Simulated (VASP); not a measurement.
K:

```xyz
8
Lattice="8.2942 0.0000 0.0000 0.0000 8.2942 0.0000 0.0000 0.0000 8.2942" Properties=species:S:1:pos:R:3 pbc="T T T"
K     0.0000    0.0000    0.0000
K     4.1471    4.1471    4.1471
K     2.0735    0.0000    4.1471
K     6.2206    0.0000    4.1471
K     4.1471    2.0735    0.0000
K     4.1471    6.2206    0.0000
K     0.0000    4.1471    2.0735
K     0.0000    4.1471    6.2206
```

```yaml
Program: VASP 6.6.1
Task: relaxation of cell and atoms
Functional: r2SCAN
Potentials_or_basis: VASP PAW PBE potentials, release 64 (K_sv)
Cutoff: 600 eV
k_mesh: 3 × 3 × 3
Occupations: fermi-dirac, width 0.1 eV
Spin: no spin polarisation
```

At the start: pressure 0.3 GPa; volume 71.32 Å³/atom.

How do energy, volume and symmetry change on relaxing?

Over 3 steps the energy falls by 5.3 meV/atom and the volume is 77.11 Å³/atom (+8.1 %); space group Pm-3n (No. 223, to 0.1 Å) before and after.

Step by step:
```csv
step,energy change (eV),largest force (eV/Å),pressure (GPa),volume (Å³)
1,0.0000,0.0000,0.31,570.58
2,-0.0188,0.0000,0.22,581.94
3,-0.0423,0.0000,0.00,616.92
```

Final structure:
```
K
1.0
     8.51287    0.00000    0.00000
     0.00000    8.51287    0.00000
     0.00000    0.00000    8.51287
K
8
Cartesian
  0.0000 0.0000 0.0000
  4.2564 4.2564 4.2564
  2.1282 0.0000 4.2564
  6.3847 0.0000 4.2564
  4.2564 2.1282 0.0000
  4.2564 6.3847 0.0000
  0.0000 4.2564 2.1282
  0.0000 4.2564 6.3847
```

Caveat: the PAW data sets were made with another functional, which shifts forces and pressure a little.

Timing: the r2SCAN cell relaxation behind this (8 atoms in its input) took 69 min on one MPI rank of Intel Xeon Platinum 8175M (Skylake/Cascade Lake). The command was `mpirun -np 1 vasp_std > vasp.out`. The host was shared with other jobs.
